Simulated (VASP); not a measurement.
# Ba (Im-3m) in VASP: single point with r2SCAN

Aim: the single point of Ba with r2SCAN.

Program: VASP 6.6.1. These are calculated values, not measurements. Logs are shortened: lines on timing, memory, paths and dates and some standing lists are left out, and cuts for length are marked.

## (1) The cell of the first run

Symmetry: Im-3m, No. 229, cubic system. The conventional cell has a = 5.081 Å, b = 5.081 Å, c = 5.081 Å, α = 90.00°, β = 90.00°, γ = 90.00°. Within 5.8 Å of Ba (site symmetry m-3m) lie 14 Ba at 4.40 to 5.08 Å.

## (2) Single point, r2SCAN

Input file POSCAR:

```
Ba
1.0
   -2.5406574237      2.5406574237      2.5406574237
    2.5406574237     -2.5406574237      2.5406574237
    2.5406574237      2.5406574237     -2.5406574237
Ba
1
Direct
    0.0000000000      0.0000000000      0.0000000000
```

Input file INCAR.step1:

```
SYSTEM = Ba
ALGO = Normal
EDIFF = 1E-5
ENCUT = 550
GGA = PE
GGA_COMPAT = .False.
ISMEAR = -1
LASPH = .True.
LCHARG = .False.
LREAL = .False.
LWAVE = .True.
NBANDS = 11
NELM = 120
PREC = Accurate
SIGMA = 0.05
```

Input file INCAR.step2:

```
SYSTEM = Ba
ALGO = Normal
EDIFF = 1E-6
ENCUT = 550
GGA_COMPAT = .False.
ISIF = 2
ISMEAR = -1
ISTART = 1
LASPH = .True.
LCHARG = .False.
LMIXTAU = .True.
LREAL = .False.
LWAVE = .False.
METAGGA = R2SCAN
NBANDS = 11
NELM = 120
PREC = Accurate
SIGMA = 0.05
```

Input file KPOINTS:

```
k-points
0
Gamma
  6 6 6
  0 0 0
```

Potentials or basis: VASP PAW PBE potentials, release 64 (Ba_sv).

On the command line:

```bash
> cat potpaw_PBE.64/Ba_sv/POTCAR > POTCAR
> cp INCAR.step1 INCAR
> mpirun -np 1 vasp_std > vasp.out
> cp INCAR.step2 INCAR
> mpirun -np 1 vasp_std > vasp.out
```

OUTCAR:

```text
SYSTEM = Ba
   EDIFF = 1E-6
   ENCUT = 550
   ISIF = 2
   ISMEAR = -1
   ISTART = 1
   LASPH = .True.
   LREAL = .False.
   METAGGA = R2SCAN
   NELM = 120
   PREC = Accurate

 ion  position               nearest neighbor table
   1  0.000  0.000  0.000-

  LATTYP: Found a body centered cubic cell.
 ALAT       =     5.0813148474

  Lattice vectors:

 A1 = (  -2.5406574237,   2.5406574237,   2.5406574237)
 A2 = (   2.5406574237,  -2.5406574237,   2.5406574237)
 A3 = (   2.5406574237,   2.5406574237,  -2.5406574237)

Analysis of symmetry for initial positions (statically):
=====================================================================
 Subroutine PRICEL returns:
 Original cell was already a primitive cell.

 Routine SETGRP: Setting up the symmetry group for a
 body centered cubic supercell.

 Subroutine GETGRP returns: Found 48 space group operations
 (whereof 48 operations were pure point group operations)
 out of a pool of 48 trial point group operations.

The static configuration has the point symmetry O_h .

Analysis of symmetry for dynamics (positions and initial velocities):
=====================================================================
 Subroutine PRICEL returns:
 Original cell was already a primitive cell.

 Routine SETGRP: Setting up the symmetry group for a
 body centered cubic supercell.

 Subroutine GETGRP returns: Found 48 space group operations
 (whereof 48 operations were pure point group operations)
 out of a pool of 48 trial point group operations.

The dynamic configuration has the point symmetry O_h .

 Subroutine INISYM returns: Found 48 space group operations
 (whereof 48 operations are pure point group operations),
 and found     1 'primitive' translations

----------------------------------------------------------------------------------------

                                     Primitive cell

  volume of cell :      65.5992

  direct lattice vectors                    reciprocal lattice vectors
    -2.540657424  2.540657424  2.540657424     0.000000000  0.196799456  0.196799456
     2.540657424 -2.540657424  2.540657424     0.196799456  0.000000000  0.196799456
     2.540657424  2.540657424 -2.540657424     0.196799456  0.196799456  0.000000000

  length of vectors
     4.400547742  4.400547742  4.400547742     0.278316460  0.278316460  0.278316460

  position of ions in fractional coordinates (direct lattice)
     0.000000000  0.000000000  0.000000000

  ion indices of the primitive-cell ions
   primitive index   ion index
                 1           1

----------------------------------------------------------------------------------------

 KPOINTS: k-points

Automatic generation of k-mesh.
 Grid dimensions read from file:
 generate k-points for:    6    6    6

 Generating k-lattice:

  Cartesian coordinates                     Fractional coordinates (reciprocal lattice)
     0.000000000  0.032799909  0.032799909     0.166666667  0.000000000  0.000000000
     0.032799909  0.000000000  0.032799909     0.000000000  0.166666667  0.000000000
     0.032799909  0.032799909  0.000000000     0.000000000  0.000000000  0.166666667

  Length of vectors
     0.046386077  0.046386077  0.046386077

  Shift w.r.t. Gamma in fractional coordinates (k-lattice)
     0.000000000  0.000000000  0.000000000

 Subroutine IBZKPT returns following result:
 ===========================================

 Found     16 irreducible k-points:

 Following reciprocal coordinates:
            Coordinates               Weight
  0.000000  0.000000  0.000000      1.000000
  0.166667  0.000000  0.000000     12.000000
  0.333333  0.000000  0.000000     12.000000
  0.500000  0.000000  0.000000      6.000000
  0.166667  0.166667  0.000000     24.000000
  0.333333  0.166667  0.000000     48.000000
[... 8 lines left out ...]
  0.500000  0.500000  0.333333     12.000000
  0.500000  0.500000  0.500000      1.000000
   k-points           NKPTS =     16   k-points in BZ     NKDIM =     16   number of bands    NBANDS=     11
   number of dos      NEDOS =    301   number of ions     NIONS =      1
   total plane-waves  NPLWV =  46656
   dimension x,y,z NGX =    36 NGY =   36 NGZ =   36
   dimension x,y,z NGXF=    72 NGYF=   72 NGZF=   72
   ions per type =               1
   NGX,Y,Z   is equivalent  to a cutoff of  13.60, 13.60, 13.60 a.u.
   NGXF,Y,Z  is equivalent  to a cutoff of  27.20, 27.20, 27.20 a.u.
 SYSTEM =  Ba
   PREC   = accura    normal or accurate (medium, high low for compatibility)
   ISTART =      1    job   : 0-new  1-cont  2-samecut
   ICHARG =      0    charge: 1-file 2-atom 10-const
   ISPIN  =      1    spin polarized calculation?
   LNONCOLLINEAR =      F non collinear calculations
   LSORBIT =      F    spin-orbit coupling
   LASPH  =      T    aspherical Exc in radial PAW
   ENCUT  =  550.0 eV  40.42 Ry    6.36 a.u.   8.41  8.41  8.41*2*pi/ulx,y,z
   NELM   =    120;   NELMIN=  2; NELMDL=  0     # of ELM steps
   EDIFF  = 0.1E-05   stopping-criterion for ELM
   LREAL  =      F    real-space projection
   EDIFFG = 0.1E-04   stopping-criterion for IOM
   NSW    =      0    number of steps for IOM
   IBRION =     -1    ionic relax: 0-MD 1-quasi-New 2-CG
   NFREE  =      0    steps in history (QN), initial steepest desc. (CG)
   ISIF   =      2    stress and relaxation
   ISYM   =      2    0-nonsym 1-usesym 2-fastsym
   POTIM  = 0.5000    time-step for ionic-motion
   TEBEG  =    0.0;   TEEND  =   0.0 temperature during run
   PSTRESS=    0.0 pullay stress
   NELECT =      10.0000    total number of electrons
   NUPDOWN=      -1.0000    fix difference up-down
   EMIN   =  10.00;   EMAX   =-10.00  energy-range for DOS
   EFERMI =   0.00;   METHOD = LEGACY
   ISMEAR =    -1;   SIGMA  =   0.05  broadening in eV -4-tet -1-fermi 0-gaus
   EFERMI_NEDOS =   21; number of points for ismear=-14 and -15
   IALGO  =     38    algorithm
   IMIX   =      4    mixing-type and parameters
     AMIX     =   0.40;   BMIX     =  1.00
     AMIX_MAG =   1.60;   BMIX_MAG =  1.00
  volume/ion in A,a.u.               =      65.60       442.69
  Fermi-wavevector in a.u.,A,eV,Ry     =   0.874531  1.652625 10.405805  0.764805
  Thomas-Fermi vector in A             =   1.994075
   LORBIT       =      0    0 simple, 1 ext, 2 COOP (PROOUT), +10 PAW based schemes
   METAGGA = R2SCAN    functional components
   LHFCALC =     F    Hartree Fock is set to
   AEXX    =    0.0000 exact exchange contribution
   IVDW    =     0    specifies the selected vdW correction
   LEPSILON=     F    determine dielectric tensor
   LRPA    =     F    only Hartree local field effects (RPA)
 non-spin polarized calculation
  energy-cutoff  :      550.00
  volume of cell :       65.60
 maximum number of plane-waves:      1961
 NGX is ok and might be reduce to    36

 number of electron       9.9999999 magnetization

 Free energy of the ion-electron system (eV)
  ---------------------------------------------------
  ext. energy  EPLUGINS =         0.00000000
  ---------------------------------------------------
  free energy    TOTEN  =       -26.43746358 eV

  energy without entropy =      -26.42701931  energy(sigma->0) =      -26.43224145

 E-fermi :   1.6328     XC(G=0):  -7.6927

 val. band max:        1.4727619720   @ k =  -0.3333   0.5000   0.1667
 cond. band min:       1.6411645456   @ k =  -0.3333   0.3333   0.3333
 fundamental gap:      0.1684025736
 Fermi energy:         1.6327623247

 k-point     1 :       0.0000    0.0000    0.0000
  band No.  band energies     occupation
      1     -28.3976      2.00000
      2     -12.9493      2.00000
      3     -12.9493      2.00000
      4     -12.9493      2.00000
      5      -1.2710      2.00000
      6       3.6848      0.00000
      7       3.6848      0.00000
      8       3.6848      0.00000
      9       4.9818      0.00000
     10       4.9818      0.00000
     11       8.7615      0.00000

 k-point     2 :       0.1667    0.0000    0.0000
  band No.  band energies     occupation
      1     -28.3879      2.00000
      2     -13.0591      2.00000
      3     -12.9824      2.00000
      4     -12.9503      2.00000
      5      -0.7724      2.00000
      6       3.2949      0.00000
      7       3.3040      0.00000
      8       4.1970      0.00000
      9       4.6616      0.00000
     10       4.9721      0.00000
     11       9.2068      0.00000

 k-point     3 :       0.3333    0.0000    0.0000
  band No.  band energies     occupation
      1     -28.3683      2.00000
      2     -13.2673      2.00000
      3     -13.0474      2.00000
      4     -12.9524      2.00000
      5       0.3032      2.00000
      6       2.5681      0.00000
      7       2.7148      0.00000
      8       4.9633      0.00000
      9       5.2018      0.00000
     10       5.6098      0.00000
     11       8.3464      0.00000

 k-point     4 :       0.5000    0.0000    0.0000
  band No.  band energies     occupation
      1     -28.3584      2.00000
      2     -13.3663      2.00000
      3     -13.0793      2.00000
      4     -12.9535      2.00000
      5       0.7429      2.00000
      6       2.4817      0.00000
      7       2.6789      0.00000
      8       5.0152      0.00000
      9       5.5624      0.00000
     10       6.9477      0.00000
     11       7.3764      0.00000
[... 127 lines left out ...]
 k-point    14 :      -0.3333    0.3333    0.3333
  band No.  band energies     occupation
      1     -28.3451      2.00000
      2     -13.2229      2.00000
      3     -13.1586      2.00000
      4     -13.1586      2.00000
      5       1.2090      1.99958
      6       1.6412      0.91617
      7       4.1429      0.00000
      8       4.1429      0.00000
      9       4.9914      0.00000
     10       5.5016      0.00000
     11       9.6277      0.00000

 k-point    15 :       0.5000    0.5000    0.3333
  band No.  band energies     occupation
      1     -28.3373      2.00000
      2     -13.2662      2.00000
      3     -13.1946      2.00000
      4     -13.1650      2.00000
      5       1.2795      1.99829
      6       1.3441      1.99380
      7       4.1772      0.00000
      8       4.3666      0.00000
      9       6.1533      0.00000
     10       6.5856      0.00000
     11       7.5818      0.00000

 k-point    16 :       0.5000    0.5000    0.5000
  band No.  band energies     occupation
      1     -28.3302      2.00000
      2     -13.2320      2.00000
      3     -13.2320      2.00000
      4     -13.2320      2.00000
      5       1.0280      1.99999
      6       1.0280      1.99999
      7       6.0876      0.00000
      8       6.0876      0.00000
      9       6.0876      0.00000
     10       6.4772      0.00000
     11       6.4772      0.00000

------------------------ aborting loop because EDIFF is reached ----------------------------------------

  FORCE on cell =-STRESS in cart. coord.  units (eV):
  Direction    XX          YY          ZZ          XY          YZ          ZX
  --------------------------------------------------------------------------------------
  -------------------------------------------------------------------------------------
  Total        0.0242988      0.0242988      0.0242988      0.0000000      0.0000000     -0.0000000
  in kB        0.5934678      0.5934678      0.5934678      0.0000000      0.0000000     -0.0000000
  external PRESSURE =       0.5934678 kB  Pullay stress =       0.0000000 kB

 VOLUME and BASIS-vectors are now :
 -----------------------------------------------------------------------------
  energy-cutoff  :      550.00
  volume of cell :       65.60
      direct lattice vectors                 reciprocal lattice vectors
    -2.540657424  2.540657424  2.540657424     0.000000000  0.196799456  0.196799456
     2.540657424 -2.540657424  2.540657424     0.196799456  0.000000000  0.196799456
     2.540657424  2.540657424 -2.540657424     0.196799456  0.196799456  0.000000000

 POSITION                                       TOTAL-FORCE (eV/Angst)
 -----------------------------------------------------------------------------------
      0.00000      0.00000      0.00000         0.000000      0.000000      0.000000
 -----------------------------------------------------------------------------------
    total drift:                               -0.000000      0.000000      0.000000

  FREE ENERGIE OF THE ION-ELECTRON SYSTEM (eV)
  ---------------------------------------------------
  free  energy   TOTEN  =       -26.4374635837 eV

  energy  without entropy=      -26.4270193139  energy(sigma->0) =      -26.43224145
```

Run time: 57 s. Hardware: 1 thread of Intel Xeon 8481C, shared host; peak memory 0.21 GiB.

Results:

```
Free energy            : -26.4375 eV
Pressure               : 0.1 GPa
Band gap on the k mesh : zero (bands 5 and 6 overlap by 0.81 eV)
```

Caveat: the PAW data sets were made with another functional, which shifts forces and pressure a little; spin-orbit coupling is left out, which moves the levels of the heavy elements.

The gap in the log of VASP goes by the Fermi energy; the results here count the filled bands.